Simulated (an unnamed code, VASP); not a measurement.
Hf3CrF: VASP beside the unnamed code

The input INCAR:

```
PREC = Accurate
ENCUT = 600
EDIFF = 1E-7
ISMEAR = 0
SIGMA = 0.1
LREAL = False
LASPH = True
NELM = 150
ALGO = Normal
ISIF = 3
LWAVE = False
LCHARG = False
ISPIN = 2
MAGMOM = 0 0 0 3 0
LORBIT = 11
LMAXMIX = 4
GGA = PE
IBRION = 2
NSW = 90
EDIFFG = -0.04
```

Contents of KPOINTS:

```
regular mesh
0
Gamma
  4 4 4
```

POSCAR

```
Hf3CrF
1.0
    4.1928746400      0.0000000000      0.0000000000
    0.0000000000      4.1928746400      0.0000000000
    0.0000000000      0.0000000000      4.1928746400
Hf Cr F
3 1 1
Direct
    0.0000000000      0.5000000000      0.5000000000
    0.5000000000      0.5000000000      0.0000000000
    0.5000000000      0.0000000000      0.5000000000
    0.0000000000      0.0000000000      0.0000000000
    0.5000000000      0.5000000000      0.5000000000
```

Input for the unnamed code:

```yaml
crystal:
  lattice:
    - [4.19287464, 0.0, 0.0]
    - [0.0, 4.19287464, 0.0]
    - [0.0, 0.0, 4.19287464]
  atoms:
    - { symbol: Hf, position: [0.0, 0.5, 0.5] }
    - { symbol: Hf, position: [0.5, 0.5, 0.0] }
    - { symbol: Hf, position: [0.5, 0.0, 0.5] }
    - { symbol: Cr, position: [0.0, 0.0, 0.0], spin: 3.0 }
    - { symbol: F, position: [0.5, 0.5, 0.5] }
basis:
  ecutwfc: 420
kpoints:
  mp_grid: { grid: [4, 4, 4] }
hamiltonian:
  xc: pbe
scf:
  occupations: { method: gaussian, width: 0.1 }
  lower_state_search: "off"
output:
  forces: true
  stress: true
  eigenvalues: true
  populations: true
magnetization:
  spin_polarized: true
relax:
  adjacent_minimum: "off"
  f_tol: 0.04
  max_steps: 70
  cell: { stress_tol: 0.4 }
```

Change from the starting cell: species swapped into the Mn3GaC type (Pm-3m, No. 221).

Alike in both runs: task relaxation of cell and atoms; functional PBE; k mesh 4 × 4 × 4; occupations gaussian, width 0.1 eV; collinear spin.

|  | VASP | unnamed code |
| --- | --- | --- |
| version | VASP 6.6.1 | unnamed code |
| potentials or method | VASP PAW PBE potentials, release 64 (Hf_pv, Cr_pv, F), cutoff 600 eV | scalar-relativistic, plane waves, PAW |
| valence electrons in the cell | 49 | 99 |

```csv
,VASP,unnamed code,unnamed code less VASP
"gap on the k mesh at the Fermi level, each at its own relaxed structure (eV)",none,none,-
net moment per atom (μB),0.56,0.55,-0.016
size of the moment on the site where the two differ most (μB),3.05,3.20,+0.145
relaxed volume (Å³/atom),17.93,18.06,+0.130
relaxed cell length with the largest relative difference (Å),4.475,4.486,+0.0108
```

Site moments also hang on the region over which each program counts them. A gap of «none» marks a metal or a gap that the smearing closes. VASP's potentials hold 49 valence electrons a cell and the unnamed code's 99, so a difference there can come from the potentials and not from the codes.

The k mesh is coarse, so the values compare programs but aren't converged. Spin-orbit coupling is off throughout. Noted on VASP's run: the volume moved by over 15 %.

Run times:

- unnamed code: 53 s of wall time on 1 thread of an Arm Neoverse V2, started by `dft run input.yaml --threads 1 --pin off --max-ram 2048MiB --backend cpu --events-out ev --progress --plain --runs-dir out`.

Each run was timed once on a host shared with other jobs, which can slow it. The unnamed code's time covers its whole relaxation, of 7 steps. The unnamed code was a development build. These times show the scale of the cost.
